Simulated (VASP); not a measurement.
# NbCd3 in VASP: a series of runs, part 2 of 2

VASP 6.6.1. Earlier steps stand in the parts before.

**4. Single point, PBEsol (atoms moved at random)**

Input file INCAR:

```
SYSTEM = NbCd3
  PREC = Accurate
  ENCUT = 520
  EDIFF = 1E-6
  ISMEAR = -1
  SIGMA = 0.05
  LREAL = .FALSE.
  LASPH = .TRUE.
  NELM = 80
  ALGO = Fast
  ISIF = 2
  LWAVE = .FALSE.
  LCHARG = .FALSE.
  GGA = PS
  NBANDS = 32
```

Input file KPOINTS:

```
regular mesh
0
G
  6 6 6
  0 0 0
```

Input file POSCAR:

```
NbCd3
1.0
    4.2150000000      0.0000000000      0.0000000000
    0.0000000000      4.2150000000      0.0000000000
    0.0000000000      0.0000000000      4.2150000000
Cd Nb
3 1
Direct
    0.5091940000      0.4963850000     -0.0189030000
    0.4918350000      0.0029060000      0.4987420000
    0.0017500000      0.4976670000      0.5085070000
    0.0089570000     -0.0075630000     -0.0073160000
```

Potentials or basis: VASP PAW PBE potentials, release 64 (Cd, Nb_sv).

The run is started by

```sh
cat potpaw_PBE.64/Cd/POTCAR potpaw_PBE.64/Nb_sv/POTCAR > POTCAR
mpirun -np 1 vasp_std > vasp.out
```

OUTCAR:

```text
SYSTEM = NbCd3
   PREC = Accurate
   ENCUT = 520
   EDIFF = 1E-6
   ISMEAR = -1
   LREAL = .FALSE.
   LASPH = .TRUE.
   NELM = 80
   ISIF = 2
   GGA = PS

 ion  position               nearest neighbor table
   1  0.509  0.496  0.981-   3 2.88   2 2.91   3 2.92   2 2.95   4 2.97   4 2.97   4 2.99   4 2.99
                             2 3.02   3 3.04   2 3.05   3 3.08
   2  0.492  0.003  0.499-   1 2.91   4 2.91   3 2.94   4 2.95   1 2.95   3 2.97   3 3.00   4 3.01
                             1 3.02   3 3.03   4 3.05   1 3.05
   3  0.002  0.498  0.509-   1 2.88   4 2.92   1 2.92   2 2.94   4 2.95   2 2.97   2 3.00   4 3.01
                             2 3.03   1 3.04   4 3.04   1 3.08
   4  0.009  0.992  0.993-   2 2.91   3 2.92   2 2.95   3 2.95   1 2.97   1 2.97   1 2.99   1 2.99
                             3 3.01   2 3.01   3 3.04   2 3.05

  LATTYP: Found a simple cubic cell.
 ALAT       =     4.2150000000

  Lattice vectors:

 A1 = (   4.2150000000,   0.0000000000,   0.0000000000)
 A2 = (   0.0000000000,   4.2150000000,   0.0000000000)
 A3 = (   0.0000000000,   0.0000000000,   4.2150000000)

Analysis of symmetry for initial positions (statically):
=====================================================================
[... 172 lines left out ...]
  free energy    TOTEN  =       -14.05751040 eV

  energy without entropy =      -14.03761272  energy(sigma->0) =      -14.04756156

 E-fermi :   5.1144     XC(G=0): -12.1190

 val. band max:        5.0960265642   @ k =  -0.1667  -0.1667   0.1667
 cond. band min:       5.1235030748   @ k =   0.1667   0.1667   0.1667
 fundamental gap:      0.0274765107
 Fermi energy:         5.1143725134

 k-point     1 :       0.0000    0.0000    0.0000
  band No.  band energies     occupation
      1     -49.7046      2.00000
      2     -25.7937      2.00000
      3     -25.7928      2.00000
      4     -25.7921      2.00000
      5      -4.6053      2.00000
      6      -4.3672      2.00000
[... 829 lines left out ...]
     31      12.0889      0.00000
     32      12.1634      0.00000

 [... further k-points ...]
[... 5 lines left out ...]
  --------------------------------------------------------------------------------------
  -------------------------------------------------------------------------------------
  Total        1.0880951      1.0340253      1.0873310      0.0035482      0.0688924     -0.0841847
  in kB       23.2800922     22.1232540     23.2637453      0.0759142      1.4739726     -1.8011552
  external PRESSURE =      22.8890305 kB  Pullay stress =       0.0000000 kB

 VOLUME and BASIS-vectors are now :
 -----------------------------------------------------------------------------
  energy-cutoff  :      520.00
  volume of cell :       74.88
      direct lattice vectors                 reciprocal lattice vectors
     4.215000000  0.000000000  0.000000000     0.237247924  0.000000000  0.000000000
     0.000000000  4.215000000  0.000000000     0.000000000  0.237247924  0.000000000
     0.000000000  0.000000000  4.215000000     0.000000000  0.000000000  0.237247924

 POSITION                                       TOTAL-FORCE (eV/Angst)
 -----------------------------------------------------------------------------------
      2.14625      2.09226      4.13532        -0.026516      0.000052      0.529796
      2.07308      0.01225      2.10220         0.351576     -0.150514     -0.347037
      0.00738      2.09767      2.14336        -0.011609     -0.030398     -0.558790
      0.03775      4.18312      4.18416        -0.313451      0.180860      0.376031
 -----------------------------------------------------------------------------------
    total drift:                                0.000599      0.000065      0.000094

  FREE ENERGIE OF THE ION-ELECTRON SYSTEM (eV)
  ---------------------------------------------------
  free  energy   TOTEN  =       -14.0575104000 eV

  energy  without entropy=      -14.0376127165  energy(sigma->0) =      -14.04756156
```

stdout:

```text
POSCAR found type information on POSCAR CdNb
 POSCAR found :  2 types and       4 ions
 scaLAPACK will be used
 -----------------------------------------------------------------------------
|                                                                             |
|                                                                             |
|     You enforced a specific xc type in the INCAR file but a different       |
|     I HOPE YOU KNOW WHAT YOU ARE DOING!                                     |
|                                                                             |
 -----------------------------------------------------------------------------

 LDA part: xc-table for (Slater+PW92), standard interpolation
 POSCAR, INCAR and KPOINTS ok, starting setup
 FFT: planning ... GRIDC
 FFT: planning ... GRID_SOFT
 FFT: planning ... GRID
 WAVECAR not read
 entering main loop
WARNING in EDDRMM: call to ZHEGV failed, returncode =   8  4      5
WARNING in EDDRMM: call to ZHEGV failed, returncode =   8  4     13
WARNING in EDDRMM: call to ZHEGV failed, returncode =   8  4     13
WARNING in EDDRMM: call to ZHEGV failed, returncode =   8  4     13
WARNING in EDDRMM: call to ZHEGV failed, returncode =   6  3      9
WARNING in EDDRMM: call to ZHEGV failed, returncode =   6  3      9
WARNING in EDDRMM: call to ZHEGV failed, returncode =   8  4      5
WARNING in EDDRMM: call to ZHEGV failed, returncode =   8  4      5
WARNING in EDDRMM: call to ZHEGV failed, returncode =   6  3     16
WARNING in EDDRMM: call to ZHEGV failed, returncode =   8  4     12
WARNING in EDDRMM: call to ZHEGV failed, returncode =   6  3     21
```

Wall time 6.3 min (1 thread of Intel Xeon 8259CL, shared host); peak memory 0.35 GiB.

Results:

```
Free energy            : -14.0575 eV
Pressure               : 2.3 GPa
Largest force          : 0.560 eV/Å
Band gap on the k mesh : zero (an odd number of electrons rules out a gap without spin polarisation)
```

Forces on the atoms (eV/Å):
```
Cd  -0.027  0.000  0.530
Cd   0.352 -0.151 -0.347
Cd  -0.012 -0.030 -0.559
Nb  -0.313  0.181  0.376
```

Stress tensor (GPa, compression positive):
```
 2.33  0.01 -0.18
 0.01  2.21  0.15
-0.18  0.15  2.33
```

Caveat: the cell differs from its parent crystal (atoms moved at random); the PAW data sets were made with another functional, which shifts forces and pressure a little.

**5. Summary**

```csv
task,level,cell,k mesh,cutoff (eV),smearing,tolerance level,purpose,passes,further INCAR settings,dipole correction,gap on the mesh (eV),pressure (GPa)
relaxation of cell and atoms,PBE,"relaxed from a = 4.351 Å, 4 atoms, atomic positions A",9 × 9 × 9,780,methfessel-paxton 0.05 eV,tight,cell,3,ALGO = Normal; EDIFF = 1e-07,-,none,0.0
single point,PBEsol,"a = 4.158 Å, 4 atoms, atomic positions A",6 × 6 × 6,520,fermi-dirac 0.05 eV,-,-,-,ALGO = Fast; EDIFF = 1e-07; NBANDS = 32,no,none,7.4
single point,PBEsol,"a = 4.215 Å, 4 atoms, atomic positions B",6 × 6 × 6,520,fermi-dirac 0.05 eV,-,-,-,ALGO = Fast; EDIFF = 1e-06; NBANDS = 32,no,none,2.3
```

Alike in all rows: potentials or basis VASP PAW PBE potentials, release 64 (Cd, Nb_sv); no spin polarisation.

Caveats: the PAW data sets were made with another functional, which shifts forces and pressure a little (at least some runs); the cell stands under pressure (at least some runs).

Absolute energies hang on the potentials; compare differences alone.
